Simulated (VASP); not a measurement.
Crystal: Al4N.

```
CELL_PARAMETERS angstrom
3.30185 1.90632 4.33040
-3.30185 1.90632 4.33040
0.00000 -3.81264 4.33040
ATOMIC_POSITIONS crystal
Al 0.00000 0.00000 0.00000
Al 0.00000 0.00000 0.50000
Al 0.50000 0.00000 0.00000
Al 0.00000 0.50000 0.00000
Al 0.50000 0.50000 0.00000
Al 0.00000 0.50000 0.50000
Al 0.50000 0.00000 0.50000
Al 0.50000 0.50000 0.50000
N 0.24546 0.24546 0.24546
N 0.75454 0.75454 0.75454
```

The cell was generated, and may not be a known phase.

```yaml
Program: VASP 6.6.1
Task: relaxation of cell and atoms
Functional: PBE
Potentials_or_basis: VASP PAW PBE potentials, release 64 (Al, N)
Cutoff: 600 eV
k_mesh: 3 × 3 × 3
Occupations: gaussian, width 0.2 eV
Spin: no spin polarisation
```

At the start: pressure -8.8 GPa; volume 16.35 Å³/atom.

Task: Where does the relaxation end?

Result: Over 9 steps the energy falls by 126.8 meV/atom and the volume is 13.89 Å³/atom (-15.1 %); space group R-3m (No. 166, to 0.1 Å) before and after.

The path:
| step | energy change (eV) | largest force (eV/Å) | pressure (GPa) | volume (Å³) |
| --- | --- | --- | --- | --- |
| 1 | 0.0000 | 0.0882 | -8.81 | 163.54 |
| 2 | -0.8713 | 0.1595 | -0.49 | 143.10 |
| 3 | -0.9122 | 0.2485 | 2.34 | 138.63 |
| 4 | -1.2127 | 0.2882 | 2.80 | 135.99 |
| 5 | -1.2198 | 0.2792 | 3.08 | 135.43 |
| 6 | -1.2534 | 0.1427 | -1.40 | 141.11 |
| 7 | -1.2604 | 0.1779 | -0.16 | 139.39 |
| 8 | -1.2636 | 0.1404 | -0.11 | 139.26 |
| 9 | -1.2680 | 0.0252 | 0.09 | 138.87 |

Final structure:
```
CELL_PARAMETERS angstrom
2.98656 1.72429 4.49448
-2.98656 1.72429 4.49448
0.00000 -3.44858 4.49448
ATOMIC_POSITIONS crystal
Al 0.00000 0.00000 0.00000
Al 0.00000 0.00000 0.50000
Al 0.50000 0.00000 0.00000
Al 0.00000 0.50000 0.00000
Al 0.50000 0.50000 0.00000
Al 0.00000 0.50000 0.50000
Al 0.50000 0.00000 0.50000
Al 0.50000 0.50000 0.50000
N 0.24956 0.24956 0.24956
N 0.75044 0.75044 0.75044
```

Caveat: the k points lie up to 0.43 Å⁻¹ apart in the final cell, too coarse for converged energies and pressures of a metal; the volume moved by over 15 % at a fixed basis, so the end points are rough.

Timing: the PBE cell relaxation behind this (10 atoms in its input) took 4.3 min on one MPI rank of Intel Xeon 8481C. Command: `mpirun -np 1 vasp_std > vasp.out`. The host was shared with other jobs.
